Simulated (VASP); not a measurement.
# Si (P6_3/mmc) in VASP: a series of runs

Si is run at these levels: PBE; tasks: relaxation of cell and atoms, single point.

Everything below comes from runs of VASP 6.6.1. Logs are shortened: lines on timing, memory, paths and dates and some standing lists are left out, and cuts for length are marked.

## Step 1: The cell of the first run

The structure is hexagonal, space group P6_3/mmc (No. 194). The conventional cell has a = 3.852 Å, b = 3.852 Å, c = 6.366 Å, α = 90.00°, β = 90.00°, γ = 120.00°. Within 3.1 Å of Si (site symmetry 3m) lie 4 Si at 2.36 to 2.38 Å.

This isn't the form of Si at room conditions, which is diamond.

## Step 2: Relaxation of cell and atoms, PBE

INCAR reads:

```
ALGO = Normal
EDIFF = 1E-7
EDIFFG = -0.001
ENCUT = 600
GGA = PE
IBRION = 2
ISIF = 3
ISMEAR = 0
LASPH = True
LCHARG = False
LREAL = False
LWAVE = False
NELM = 100
NSW = 80
PREC = Accurate
SIGMA = 0.1
```

KPOINTS reads:

```
k-points
0
Gamma
  10 6 6
```

POSCAR reads:

```
Si
1.0
    1.9257885549      3.3355636216      0.0000000000
    0.0000000000      0.0000000000      6.3657023502
    5.7773656645     -3.3355636216      0.0000000000
Si
8
Direct
    0.5000000000      0.0629602122      0.1666666667
    1.0000000000      0.0629602122      0.6666666667
    0.5000000000      0.5629602122      0.8333333333
    1.0000000000      0.5629602122      0.3333333333
    0.5000000000      0.4370397878      0.1666666667
    1.0000000000      0.4370397878      0.6666666667
    0.5000000000      0.9370397878      0.8333333333
    1.0000000000      0.9370397878      0.3333333333
```

Potentials or basis: VASP PAW PBE potentials, release 64 (Si).

On the command line:

```bash
$ cat potpaw_PBE.64/Si/POTCAR > POTCAR
$ mpirun -np 1 vasp_std > vasp.out
```

OUTCAR:

```text
EDIFF = 1E-7
   EDIFFG = -0.001
   ENCUT = 600
   GGA = PE
   IBRION = 2
   ISIF = 3
   ISMEAR = 0
   LASPH = True
   LREAL = False
   NELM = 100
   NSW = 80
   PREC = Accurate

 ion  position               nearest neighbor table
   1  0.500  0.063  0.167-   8 2.36   8 2.36   7 2.36   5 2.38
   2  0.000  0.063  0.667-   7 2.36   7 2.36   8 2.36   6 2.38
   3  0.500  0.563  0.833-   6 2.36   6 2.36   5 2.36   7 2.38
   4  0.000  0.563  0.333-   5 2.36   5 2.36   6 2.36   8 2.38
   5  0.500  0.437  0.167-   4 2.36   4 2.36   3 2.36   1 2.38
   6  0.000  0.437  0.667-   3 2.36   3 2.36   4 2.36   2 2.38
   7  0.500  0.937  0.833-   2 2.36   2 2.36   1 2.36   3 2.38
   8  0.000  0.937  0.333-   1 2.36   1 2.36   2 2.36   4 2.38

  LATTYP: Found a simple orthorhombic cell.
 ALAT       =     3.8515771097
 B/A-ratio  =     1.6527521503
 C/A-ratio  =     1.7320508076

  Lattice vectors:

 A1 = (   1.9257885549,   3.3355636216,   0.0000000000)
 A2 = (   0.0000000000,   0.0000000000,   6.3657023502)
 A3 = (   5.7773656645,  -3.3355636216,   0.0000000000)

Analysis of symmetry for initial positions (statically):
=====================================================================
 Subroutine PRICEL returns following result:

  LATTYP: Found a hexagonal cell.
 ALAT       =     3.8515771097
 C/A-ratio  =     1.6527521503

  Lattice vectors:

 A1 = (   3.8515771097,   0.0000000000,   0.0000000000)
 A2 = (  -1.9257885548,   3.3355636216,   0.0000000000)
 A3 = (   0.0000000000,   0.0000000000,   6.3657023502)

   2 primitive cells build up your supercell.

 Routine SETGRP: Setting up the symmetry group for a
 simple orthorhombic supercell.

 Subroutine GETGRP returns: Found  8 space group operations
 (whereof  4 operations were pure point group operations)
 out of a pool of  8 trial point group operations.

The static configuration has the point symmetry C_2h.
 The point group associated with its full space group is D_2h.

Analysis of symmetry for dynamics (positions and initial velocities):
=====================================================================
 Subroutine PRICEL returns following result:

  LATTYP: Found a hexagonal cell.
 ALAT       =     3.8515771097
 C/A-ratio  =     1.6527521503

  Lattice vectors:

 A1 = (   3.8515771097,   0.0000000000,   0.0000000000)
 A2 = (  -1.9257885548,   3.3355636216,   0.0000000000)
 A3 = (   0.0000000000,   0.0000000000,   6.3657023502)

   2 primitive cells build up your supercell.

 Routine SETGRP: Setting up the symmetry group for a
 simple orthorhombic supercell.

 Subroutine GETGRP returns: Found  8 space group operations
 (whereof  4 operations were pure point group operations)
 out of a pool of  8 trial point group operations.

The dynamic configuration has the point symmetry C_2h.
 The point group associated with its full space group is D_2h.

 Subroutine INISYM returns: Found  8 space group operations
 (whereof  4 operations are pure point group operations),
 and found     2 'primitive' translations

----------------------------------------------------------------------------------------

                                     Primitive cell

  volume of cell :      81.7813

  direct lattice vectors                    reciprocal lattice vectors
     3.851577110  0.000000000  0.000000000     0.259633904  0.149899704  0.000000000
    -1.925788555  3.335563622  0.000000000     0.000000000  0.299799408  0.000000000
     0.000000000  0.000000000  6.365702350     0.000000000  0.000000000  0.157091856

  length of vectors
     3.851577110  3.851577110  6.365702350     0.299799408  0.299799408  0.157091856

  position of ions in fractional coordinates (direct lattice)
     0.666666667  0.333333333  0.062960212
     0.333333333  0.666666667  0.562960212
     0.666666667  0.333333333  0.437039788
     0.333333333  0.666666667  0.937039788

  ion indices of the primitive-cell ions
   primitive index   ion index
                 1           1
                 2           3
                 3           5
                 4           7

----------------------------------------------------------------------------------------

 KPOINTS: k-points

Automatic generation of k-mesh.
 Grid dimensions read from file:
 generate k-points for:   10    6    6

 Generating k-lattice:

  Cartesian coordinates                     Fractional coordinates (reciprocal lattice)
     0.012981695  0.022484956  0.000000000     0.100000000  0.000000000  0.000000000
     0.000000000  0.000000000  0.026181976     0.000000000  0.166666667  0.000000000
     0.021636159 -0.012491642  0.000000000    -0.000000000  0.000000000  0.166666667

  Length of vectors
     0.025963390  0.026181976  0.024983284

  Shift w.r.t. Gamma in fractional coordinates (k-lattice)
     0.000000000  0.000000000  0.000000000

 Subroutine IBZKPT returns following result:
 ===========================================

 Found     96 irreducible k-points:

 Following reciprocal coordinates:
            Coordinates               Weight
  0.000000  0.000000  0.000000      1.000000
  0.100000  0.000000  0.000000      2.000000
  0.200000  0.000000  0.000000      2.000000
  0.300000  0.000000  0.000000      2.000000
  0.400000  0.000000  0.000000      2.000000
  0.500000  0.000000 -0.000000      1.000000
[... 16 lines left out ...]
  0.400000  0.500000  0.000000      2.000000
  0.500000  0.500000 -0.000000      1.000000
 [... further k-points ...]
   k-points           NKPTS =     96   k-points in BZ     NKDIM =     96   number of bands    NBANDS=     21
   number of dos      NEDOS =    301   number of ions     NIONS =      8
   total plane-waves  NPLWV =  93312
   dimension x,y,z NGX =    32 NGY =   54 NGZ =   54
   dimension x,y,z NGXF=    64 NGYF=  108 NGZF=  108
   ions per type =               8
   NGX,Y,Z   is equivalent  to a cutoff of  13.81, 14.10, 13.46 a.u.
   NGXF,Y,Z  is equivalent  to a cutoff of  27.62, 28.21, 26.91 a.u.
 SYSTEM =  unknown system
   PREC   = accura    normal or accurate (medium, high low for compatibility)
   ISTART =      0    job   : 0-new  1-cont  2-samecut
   ICHARG =      2    charge: 1-file 2-atom 10-const
   ISPIN  =      1    spin polarized calculation?
   LNONCOLLINEAR =      F non collinear calculations
   LSORBIT =      F    spin-orbit coupling
   LASPH  =      T    aspherical Exc in radial PAW
   ENCUT  =  600.0 eV  44.10 Ry    6.64 a.u.   7.69 12.71 13.32*2*pi/ulx,y,z
   NELM   =    100;   NELMIN=  2; NELMDL= -5     # of ELM steps
   EDIFF  = 0.1E-06   stopping-criterion for ELM
   LREAL  =      F    real-space projection
   EDIFFG = -.1E-02   stopping-criterion for IOM
   NSW    =     80    number of steps for IOM
   IBRION =      2    ionic relax: 0-MD 1-quasi-New 2-CG
   NFREE  =      1    steps in history (QN), initial steepest desc. (CG)
   ISIF   =      3    stress and relaxation
   ISYM   =      2    0-nonsym 1-usesym 2-fastsym
   POTIM  = 0.5000    time-step for ionic-motion
   TEBEG  =    0.0;   TEEND  =   0.0 temperature during run
   PSTRESS=    0.0 pullay stress
   NELECT =      32.0000    total number of electrons
   NUPDOWN=      -1.0000    fix difference up-down
   EMIN   =  10.00;   EMAX   =-10.00  energy-range for DOS
   EFERMI =   0.00;   METHOD = LEGACY
   ISMEAR =     0;   SIGMA  =   0.10  broadening in eV -4-tet -1-fermi 0-gaus
   EFERMI_NEDOS =   21; number of points for ismear=-14 and -15
   IALGO  =     38    algorithm
   IMIX   =      4    mixing-type and parameters
     AMIX     =   0.40;   BMIX     =  1.00
     AMIX_MAG =   1.60;   BMIX_MAG =  1.00
  volume/ion in A,a.u.               =      20.45       137.97
  Fermi-wavevector in a.u.,A,eV,Ry     =   0.950379  1.795956 12.289054  0.903220
  Thomas-Fermi vector in A             =   2.078750
   LORBIT       =      0    0 simple, 1 ext, 2 COOP (PROOUT), +10 PAW based schemes
   GGA     = PE    functional components
   LHFCALC =     F    Hartree Fock is set to
   AEXX    =    0.0000 exact exchange contribution
   IVDW    =     0    specifies the selected vdW correction
   LEPSILON=     F    determine dielectric tensor
   LRPA    =     F    only Hartree local field effects (RPA)
 conjugate gradient relaxation of ions
 non-spin polarized calculation
 Gauss-broadening in eV      SIGMA  =   0.10
  energy-cutoff  :      600.00
  volume of cell :      163.56
 maximum number of plane-waves:      5495
 NGX is ok and might be reduce to    32

--------------------------------------- Ionic step        1  -------------------------------------------

 number of electron      32.0000000 magnetization

 Free energy of the ion-electron system (eV)
  ---------------------------------------------------
  ext. energy  EPLUGINS =         0.00000000
  ---------------------------------------------------
  free energy    TOTEN  =       -43.31065619 eV

  energy without entropy =      -43.31065164  energy(sigma->0) =      -43.31065391

------------------------ aborting loop because EDIFF is reached ----------------------------------------

  FORCE on cell =-STRESS in cart. coord.  units (eV):
  Direction    XX          YY          ZZ          XY          YZ          ZX
  --------------------------------------------------------------------------------------
  -------------------------------------------------------------------------------------
  Total       -0.0923933     -0.0872790     -0.0742038      0.0044292      0.0000000      0.0000000
  in kB       -0.9050387     -0.8549411     -0.7268634      0.0433858      0.0000000      0.0000000
  external PRESSURE =      -0.8289477 kB  Pullay stress =       0.0000000 kB
[... 111 lines left out ...]
  energy  without entropy=      -43.3106977920  energy(sigma->0) =      -43.31070014

--------------------------------------- Ionic step        4  -------------------------------------------

 number of electron      32.0000000 magnetization

 Free energy of the ion-electron system (eV)
  ---------------------------------------------------
  ext. energy  EPLUGINS =         0.00000000
  ---------------------------------------------------
  free energy    TOTEN  =       -43.31070247 eV

  energy without entropy =      -43.31069778  energy(sigma->0) =      -43.31070012

 E-fermi :   6.0916     XC(G=0):  -9.3261

 val. band max:        5.8699884214   @ k =   0.0000   0.0000   0.0000
 cond. band min:       6.3216546541   @ k =   0.0000   0.0000   0.0000
 fundamental gap:      0.4516662328
 Fermi energy:         6.0916208049

 k-point     1 :       0.0000    0.0000    0.0000
  band No.  band energies     occupation
      1      -6.2100      2.00000
      2      -4.0592      2.00000
      3      -3.9645      2.00000
      4      -2.4929      2.00000
      5      -1.7139      2.00000
      6      -1.2602      2.00000
[... 550 lines left out ...]
      5      -0.7719      2.00000
      6      -0.7719      2.00000
[... 13 lines left out ...]
     20       7.6832      0.00000
     21       9.9487      0.00000

 [... further k-points ...]

------------------------ aborting loop because EDIFF is reached ----------------------------------------

  FORCE on cell =-STRESS in cart. coord.  units (eV):
  Direction    XX          YY          ZZ          XY          YZ          ZX
  --------------------------------------------------------------------------------------
  -------------------------------------------------------------------------------------
  Total        0.0025496      0.0045143     -0.0073196      0.0017015      0.0000000      0.0000000
  in kB        0.0249975      0.0442613     -0.0717658      0.0166830      0.0000000      0.0000000
  external PRESSURE =      -0.0008357 kB  Pullay stress =       0.0000000 kB
[... 23 lines left out ...]
  FREE ENERGIE OF THE ION-ELECTRON SYSTEM (eV)
  ---------------------------------------------------
  free  energy   TOTEN  =       -43.3107024657 eV

  energy  without entropy=      -43.3106977802  energy(sigma->0) =      -43.31070012

 reached required accuracy - stopping structural energy minimisation
```

Run time: 15 min. Hardware: 1 thread of Oxide Virtual Turin-like, shared host; peak memory 0.44 GiB.

What came out:

```
Free energy                           : -43.3107 eV
Relaxed volume                        : 20.43 Å³/atom
Relaxed cell                          : a = 3.850 Å, b = 6.364 Å, c = 6.669 Å, α = 90.00°, β = 90.00°, γ = 90.00°
Space group after relaxing (to 0.1 Å) : P6_3/mmc (No. 194)
Energy gained by relaxing             : 0.0 meV/atom
Ionic steps                           : 4
Pressure after relaxing               : 0.0 GPa
Band gap on the k mesh                : 0.45 eV
```

Final structure:
```cif
data_structure
_symmetry_space_group_name_H-M 'P 1'
_symmetry_Int_Tables_number 1
_cell_length_a 3.8504
_cell_length_b 6.3640
_cell_length_c 6.6688
_cell_angle_alpha 90.000
_cell_angle_beta 90.000
_cell_angle_gamma 90.000
_cell_volume 163.41
loop_
_atom_site_label
_atom_site_type_symbol
_atom_site_fract_x
_atom_site_fract_y
_atom_site_fract_z
_atom_site_occupancy
Si1 Si 0.50000 0.06294 0.16667 1
Si2 Si 0.00000 0.06294 0.66667 1
Si3 Si 0.50000 0.56294 0.83333 1
Si4 Si 0.00000 0.56294 0.33333 1
Si5 Si 0.50000 0.43706 0.16667 1
Si6 Si 0.00000 0.43706 0.66667 1
Si7 Si 0.50000 0.93706 0.83333 1
Si8 Si 0.00000 0.93706 0.33333 1
```

A k mesh can miss the band edges.

(Part 1 of 2 ends here.)
